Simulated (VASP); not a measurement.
# SiSe4 (Cmmm) in VASP: single point with PBE

Aim: the single point of SiSe4 with PBE.

Program: VASP 6.6.1. These are calculated values, not measurements. Logs are shortened: lines on timing, memory, paths and dates and some standing lists are left out, and cuts for length are marked.

**1. The cell of the first run**

It takes space group Cmmm (No. 65, orthorhombic). The conventional cell has a = 7.481 Å, b = 8.632 Å, c = 3.383 Å, α = 90.00°, β = 90.00°, γ = 90.00°. Within 3.2 Å of Si (site symmetry mmm) lie 6 Se at 2.40 to 2.44 Å. Within 3.6 Å of Se (site symmetry 2mm) lie 2 Si at 2.44 Å and 11 Se at 3.23 to 3.52 Å. Se (site symmetry m2m) has 1 Si at 2.40 Å and 10 Se at 3.23 to 3.42 Å within 3.5 Å.

**2. Single point, PBE**

File POSCAR:

```
SiSe4
1.0
    3.7403363827     -4.3159008220      0.0000000000
    3.7403363827      4.3159008220      0.0000000000
    0.0000000000      0.0000000000      3.3827698093
Si Se
1 4
Direct
    0.0000000000      0.0000000000      0.0000000000
    0.7646077468      0.7646077468      0.5000000000
    0.2353922532      0.2353922532      0.5000000000
    0.7219176768      0.2780823232      0.0000000000
    0.2780823232      0.7219176768      0.0000000000
```

File INCAR.step1:

```
SYSTEM = SiSe4
ALGO = Fast
EDIFF = 1E-7
ENCUT = 520
GGA = PE
ISIF = 2
ISMEAR = 0
LASPH = .True.
LCHARG = .True.
LREAL = .False.
LWAVE = .False.
NBANDS = 22
NELM = 80
PREC = Accurate
SIGMA = 0.1
```

File KPOINTS.step1:

```
k-points
0
Gamma
  8 8 12
  0 0 0
```

File INCAR.step2:

```
SYSTEM = SiSe4
ALGO = Fast
EDIFF = 1E-7
ENCUT = 520
GGA = PE
ICHARG = 11
ISIF = 2
ISMEAR = -5
LASPH = .True.
LCHARG = .False.
LORBIT = 10
LREAL = .False.
LWAVE = .False.
NEDOS = 2001
NELM = 80
PREC = Accurate
SIGMA = 0.1
```

File KPOINTS.step2:

```
k-points
0
Gamma
  12 12 18
  0 0 0
```

Potentials or basis: VASP PAW PBE potentials, release 64 (Si, Se).

The run is started by

```sh
$ cat potpaw_PBE.64/Si/POTCAR potpaw_PBE.64/Se/POTCAR > POTCAR
$ cp INCAR.step1 INCAR
$ cp KPOINTS.step1 KPOINTS
$ mpirun -np 1 vasp_std > vasp.out
$ cp INCAR.step2 INCAR
$ cp KPOINTS.step2 KPOINTS
$ mpirun -np 1 vasp_std > vasp.out
```

OUTCAR:

```text
SYSTEM = SiSe4
   EDIFF = 1E-7
   ENCUT = 520
   GGA = PE
   ICHARG = 11
   ISIF = 2
   ISMEAR = -5
   LASPH = .True.
   LORBIT = 10
   LREAL = .False.
   NELM = 80
   PREC = Accurate

 ion  position               nearest neighbor table
   1  0.000  0.000  0.000-   4 2.40   5 2.40   2 2.44   3 2.44   2 2.44   3 2.44
   2  0.765  0.765  0.500-   1 2.44   1 2.44
   3  0.235  0.235  0.500-   1 2.44   1 2.44
   4  0.722  0.278  0.000-   1 2.40
   5  0.278  0.722  0.000-   1 2.40

  LATTYP: Found a base centered orthorhombic cell.
 ALAT       =     7.4806727654
 B/A-ratio  =     1.1538803948
 C/A-ratio  =     0.4522012813

  Lattice vectors:

 A1 = (   3.7403363827,  -4.3159008220,   0.0000000000)
 A2 = (   3.7403363827,   4.3159008220,   0.0000000000)
 A3 = (   0.0000000000,   0.0000000000,   3.3827698093)

Analysis of symmetry for initial positions (statically):
=====================================================================
 Subroutine PRICEL returns:
 Original cell was already a primitive cell.

 Routine SETGRP: Setting up the symmetry group for a
 base centered orthorhombic supercell.

 Subroutine GETGRP returns: Found  8 space group operations
 (whereof  8 operations were pure point group operations)
 out of a pool of  8 trial point group operations.

The static configuration has the point symmetry D_2h.

Analysis of symmetry for dynamics (positions and initial velocities):
=====================================================================
 Subroutine PRICEL returns:
 Original cell was already a primitive cell.

 Routine SETGRP: Setting up the symmetry group for a
 base centered orthorhombic supercell.

 Subroutine GETGRP returns: Found  8 space group operations
 (whereof  8 operations were pure point group operations)
 out of a pool of  8 trial point group operations.

The dynamic configuration has the point symmetry D_2h.

 Subroutine INISYM returns: Found  8 space group operations
 (whereof  8 operations are pure point group operations),
 and found     1 'primitive' translations

----------------------------------------------------------------------------------------

                                     Primitive cell

  volume of cell :     109.2156

  direct lattice vectors                    reciprocal lattice vectors
     3.740336383 -4.315900822  0.000000000     0.133677816 -0.115850670  0.000000000
     3.740336383  4.315900822  0.000000000     0.133677816  0.115850670  0.000000000
     0.000000000  0.000000000  3.382769809     0.000000000  0.000000000  0.295615740

  length of vectors
     5.711139655  5.711139655  3.382769809     0.176893008  0.176893008  0.295615740

  position of ions in fractional coordinates (direct lattice)
     0.000000000  0.000000000  0.000000000
     0.764607747  0.764607747  0.500000000
     0.235392253  0.235392253  0.500000000
     0.721917677  0.278082323  0.000000000
     0.278082323  0.721917677  0.000000000

  ion indices of the primitive-cell ions
   primitive index   ion index
                 1           1
                 2           2
                 3           3
                 4           4
                 5           5

----------------------------------------------------------------------------------------

 KPOINTS: k-points

Automatic generation of k-mesh.
 Grid dimensions read from file:
 generate k-points for:   12   12   18

 Generating k-lattice:

  Cartesian coordinates                     Fractional coordinates (reciprocal lattice)
     0.011139818 -0.009654222  0.000000000     0.083333333  0.000000000  0.000000000
     0.011139818  0.009654222  0.000000000     0.000000000  0.083333333  0.000000000
     0.000000000  0.000000000  0.016423097     0.000000000  0.000000000  0.055555556

  Length of vectors
     0.014741084  0.014741084  0.016423097

  Shift w.r.t. Gamma in fractional coordinates (k-lattice)
     0.000000000  0.000000000  0.000000000

 TETIRR: Found   3888 inequivalent tetrahedra from    15552

 Subroutine IBZKPT returns following result:
 ===========================================

 Found    430 irreducible k-points:

 Following reciprocal coordinates:
            Coordinates               Weight
  0.000000  0.000000  0.000000      1.000000
  0.083333  0.000000  0.000000      4.000000
  0.166667 -0.000000  0.000000      4.000000
  0.250000 -0.000000  0.000000      4.000000
  0.333333 -0.000000  0.000000      4.000000
  0.416667 -0.000000  0.000000      4.000000
[... 16 lines left out ...]
  0.500000  0.166667  0.000000      4.000000
 -0.416667  0.166667  0.000000      4.000000
 [... further k-points ...]
   k-points           NKPTS =    430   k-points in BZ     NKDIM =    430   number of bands    NBANDS=     18
   number of dos      NEDOS =   2001   number of ions     NIONS =      5
   total plane-waves  NPLWV =  49392
   dimension x,y,z NGX =    42 NGY =   42 NGZ =   28
   dimension x,y,z NGXF=    84 NGYF=   84 NGZF=   56
   ions per type =               1   4
   NGX,Y,Z   is equivalent  to a cutoff of  12.23, 12.23, 13.76 a.u.
   NGXF,Y,Z  is equivalent  to a cutoff of  24.45, 24.45, 27.52 a.u.
 SYSTEM =  SiSe4
   PREC   = accura    normal or accurate (medium, high low for compatibility)
   ISTART =      0    job   : 0-new  1-cont  2-samecut
   ICHARG =     11    charge: 1-file 2-atom 10-const
   ISPIN  =      1    spin polarized calculation?
   LNONCOLLINEAR =      F non collinear calculations
   LSORBIT =      F    spin-orbit coupling
   LASPH  =      T    aspherical Exc in radial PAW
   ENCUT  =  520.0 eV  38.22 Ry    6.18 a.u.  10.62 10.62  6.29*2*pi/ulx,y,z
   NELM   =     80;   NELMIN=  2; NELMDL=  0     # of ELM steps
   EDIFF  = 0.1E-06   stopping-criterion for ELM
   LREAL  =      F    real-space projection
   EDIFFG = 0.1E-05   stopping-criterion for IOM
   NSW    =      0    number of steps for IOM
   IBRION =     -1    ionic relax: 0-MD 1-quasi-New 2-CG
   NFREE  =      0    steps in history (QN), initial steepest desc. (CG)
   ISIF   =      2    stress and relaxation
   ISYM   =      2    0-nonsym 1-usesym 2-fastsym
   POTIM  = 0.5000    time-step for ionic-motion
   TEBEG  =    0.0;   TEEND  =   0.0 temperature during run
   PSTRESS=    0.0 pullay stress
   NELECT =      28.0000    total number of electrons
   NUPDOWN=      -1.0000    fix difference up-down
   EMIN   =  10.00;   EMAX   =-10.00  energy-range for DOS
   EFERMI =   0.00;   METHOD = LEGACY
   ISMEAR =    -5;   SIGMA  =   0.10  broadening in eV -4-tet -1-fermi 0-gaus
   EFERMI_NEDOS =   21; number of points for ismear=-14 and -15
   IALGO  =     68    algorithm
   IMIX   =      4    mixing-type and parameters
     AMIX     =   0.40;   BMIX     =  1.00
     AMIX_MAG =   1.60;   BMIX_MAG =  1.00
  volume/ion in A,a.u.               =      21.84       147.40
  Fermi-wavevector in a.u.,A,eV,Ry     =   1.039998  1.965312 14.716015  1.081597
  Thomas-Fermi vector in A             =   2.174554
   LORBIT       =     10    0 simple, 1 ext, 2 COOP (PROOUT), +10 PAW based schemes
   GGA     = PE    functional components
   LHFCALC =     F    Hartree Fock is set to
   AEXX    =    0.0000 exact exchange contribution
   IVDW    =     0    specifies the selected vdW correction
   LEPSILON=     F    determine dielectric tensor
   LRPA    =     F    only Hartree local field effects (RPA)
 non-spin polarized calculation
 RMM-DIIS sequential band-by-band and
 Fermi weights with tetrahedron method with Bloechl corrections
  energy-cutoff  :      520.00
  volume of cell :      109.22
 maximum number of plane-waves:      2970

 number of electron      28.0000002 magnetization

 Free energy of the ion-electron system (eV)
  ---------------------------------------------------
  ext. energy  EPLUGINS =         0.00000000
  ---------------------------------------------------
  free energy    TOTEN  =       -18.31501872 eV

  energy without entropy =      -18.31501872  energy(sigma->0) =      -18.31501872

 E-fermi :   4.2517     XC(G=0):  -9.8884

 val. band max:        4.2772660637   @ k =   0.2500   0.1667   0.1111
 cond. band min:       4.2141201210   @ k =   0.4167   0.1667   0.2222
 fundamental gap:     -0.0631459428
 Fermi energy:         4.2517171658

 k-point     1 :       0.0000    0.0000    0.0000
  band No.  band energies     occupation
      1     -10.8267      2.00000
      2      -8.7527      2.00000
      3      -8.3650      2.00000
      4      -7.3332      2.00000
      5      -3.6753      2.00000
      6      -0.7770      2.00000
[... 10 lines left out ...]
     17       5.8839      0.00000
     18       8.6426      0.00000

 k-point     2 :       0.0833    0.0000    0.0000
  band No.  band energies     occupation
      1     -10.8064      2.00000
      2      -8.7781      2.00000
      3      -8.3797      2.00000
      4      -7.3521      2.00000
      5      -3.6184      2.00000
      6      -0.7605      2.00000
[... 10 lines left out ...]
     17       5.8255      0.00000
     18       8.7024      0.00000

 k-point     3 :       0.1667   -0.0000    0.0000
  band No.  band energies     occupation
      1     -10.7468      2.00000
      2      -8.8756      2.00000
      3      -8.3857      2.00000
      4      -7.4119      2.00000
      5      -3.4601      2.00000
      6      -0.7337      2.00000
[... 10 lines left out ...]
     17       5.8617      0.00000
     18       8.8277      0.00000

 k-point     4 :       0.2500   -0.0000    0.0000
  band No.  band energies     occupation
      1     -10.6530      2.00000
      2      -9.0501      2.00000
      3      -8.3397      2.00000
      4      -7.5135      2.00000
      5      -3.2339      2.00000
      6      -0.7667      2.00000
[... 375 lines left out ...]
      4      -7.8293      2.00000
      5      -2.5057      2.00000
      6      -0.7662      2.00000
[... 10 lines left out ...]
     17       6.8947      0.00000
     18       8.7883      0.00000

 k-point    23 :       0.5000    0.1667    0.0000
  band No.  band energies     occupation
      1     -10.3139      2.00000
      2      -9.4183      2.00000
      3      -8.2514      2.00000
      4      -7.9902      2.00000
      5      -2.4545      2.00000
      6      -0.7956      2.00000
[... 10 lines left out ...]
     17       7.0793      0.00000
     18       8.5579      0.00000

 k-point    24 :      -0.4167    0.1667    0.0000
  band No.  band energies     occupation
      1     -10.3858      2.00000
      2      -9.2986      2.00000
      3      -8.2518      2.00000
      4      -8.0108      2.00000
      5      -2.5680      2.00000
      6      -0.7104      2.00000
[... 10 lines left out ...]
     17       7.0400      0.00000
     18       8.4606      0.00000

 [... further k-points ...]
[... 5 lines left out ...]
  --------------------------------------------------------------------------------------
  -------------------------------------------------------------------------------------
  Total        0.1512964     -0.0894906      0.0986604      0.0000000      0.0000000      0.0000000
  in kB        2.2194977     -1.3128147      1.4473351      0.0000000      0.0000000      0.0000000
  external PRESSURE =       0.7846727 kB  Pullay stress =       0.0000000 kB

 VOLUME and BASIS-vectors are now :
 -----------------------------------------------------------------------------
  energy-cutoff  :      520.00
  volume of cell :      109.22
      direct lattice vectors                 reciprocal lattice vectors
     3.740336383 -4.315900822  0.000000000     0.133677816 -0.115850670  0.000000000
     3.740336383  4.315900822  0.000000000     0.133677816  0.115850670  0.000000000
     0.000000000  0.000000000  3.382769809     0.000000000  0.000000000  0.295615740

 POSITION                                       TOTAL-FORCE (eV/Angst)
 -----------------------------------------------------------------------------------
      0.00000      0.00000      0.00000        -0.000000      0.000000      0.000000
      5.71978      0.00000      1.69138        -0.018824      0.000000      0.000000
      1.76089      0.00000      1.69138         0.018824      0.000000      0.000000
      3.74034     -1.91555      0.00000        -0.000000      0.007041      0.000000
      3.74034      1.91555      0.00000        -0.000000     -0.007041     -0.000000
 -----------------------------------------------------------------------------------
    total drift:                                0.000000      0.000000     -0.000000

  FREE ENERGIE OF THE ION-ELECTRON SYSTEM (eV)
  ---------------------------------------------------
  free  energy   TOTEN  =       -18.3150187183 eV

  energy  without entropy=      -18.3150187183  energy(sigma->0) =      -18.31501872

 total charge

# of ion       s       p       d       tot
------------------------------------------
    1        0.713   0.782   0.000   1.495
    2        1.506   2.201   0.047   3.754
    3        1.506   2.201   0.047   3.754
    4        1.512   2.141   0.032   3.685
    5        1.512   2.141   0.032   3.685
--------------------------------------------------
tot          6.749   9.465   0.158  16.372
```

Run time: 13 min. Hardware: 1 thread of Oxide Virtual Turin-like, shared host; peak memory 0.73 GiB.

Results:

* Valence electrons inside the program's atomic spheres: Si 1.50; Se 3.75, 3.69 (each value once)

Levels at points of the mesh, in eV from the Fermi level:
| k point | band 11 | band 12 | band 13 | band 14 | band 15 | band 16 | band 17 | band 18 |
| --- | --- | --- | --- | --- | --- | --- | --- | --- |
| (0.00, 0.00, 0.00) | -0.24 | 0.66 | 0.93 | 1.01 | 1.16 | 1.39 | 1.63 | 4.39 |
| (0.50, 0.00, 0.00) | -1.96 | -0.80 | 0.84 | 0.97 | 0.98 | 1.15 | 2.60 | 3.95 |
| (0.50, 0.50, 0.00) | -1.83 | -1.58 | -0.75 | -0.44 | 0.32 | 0.41 | 3.42 | 4.90 |
| (0.00, 0.00, 0.50) | -2.89 | -2.43 | -1.91 | -1.53 | -1.11 | -0.52 | 3.03 | 5.29 |
| (0.50, 0.00, 0.50) | -2.54 | -1.98 | -0.69 | -0.38 | -0.20 | 0.14 | 2.16 | 4.05 |
| (0.50, 0.50, 0.50) | -0.98 | -0.72 | -0.54 | -0.42 | -0.03 | 0.37 | 0.90 | 4.59 |
